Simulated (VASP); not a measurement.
## La2O3: single point with PBEsol

La2O3:

```xyz
5
Lattice="6.1399 0.0000 0.0000 -3.0699 5.3173 0.0000 0.0000 0.0000 3.2284" Properties=species:S:1:pos:R:3 pbc="T T T"
La    0.0000    3.5449    1.6142
La    3.0699    1.7724    1.6142
O     1.5349    2.6585    0.0000
O    -1.5351    2.6588    0.0000
O     3.0702    0.0000    0.0000
```

- Program: VASP 6.6.1
- Task: single point
- Functional: PBEsol
- Potentials or basis: VASP PAW PBE potentials, release 64 (La, O)
- Cutoff: 520 eV
- k mesh: 3 × 3 × 6
- Occupations: gaussian, width 0.01 eV
- Spin: no spin polarisation
- Dipole correction: no
- Further INCAR settings: ALGO = Normal; EDIFF = 1e-06; NBANDS = 28

* Pressure: 5.8 GPa
* Band gap on the k mesh: 1.09 eV (least direct gap 1.81 eV)

Levels at points of the mesh, in eV from the valence-band top:
```
           k point  band 17  band 18  band 19  band 20  band 21  band 22  band 23  band 24
(0.00, 0.00, 0.00)    -1.31    -1.31    -1.14    -0.72     1.09     3.29     3.91     3.91
(0.00, 0.00, 0.50)    -1.65    -1.65    -0.71     0.00     4.26     4.26     4.27     4.37
```

Run time: 22 s on 1 thread of Intel(R) Xeon(R) 6975P-C (Granite Rapids) (shared host), peak memory 0.24 GiB.

Caveat: the cell stands under pressure; the PAW data sets were made with another functional, which shifts forces and pressure a little; spin-orbit coupling is left out, which moves the levels of the heavy elements. A k mesh can miss the band edges.
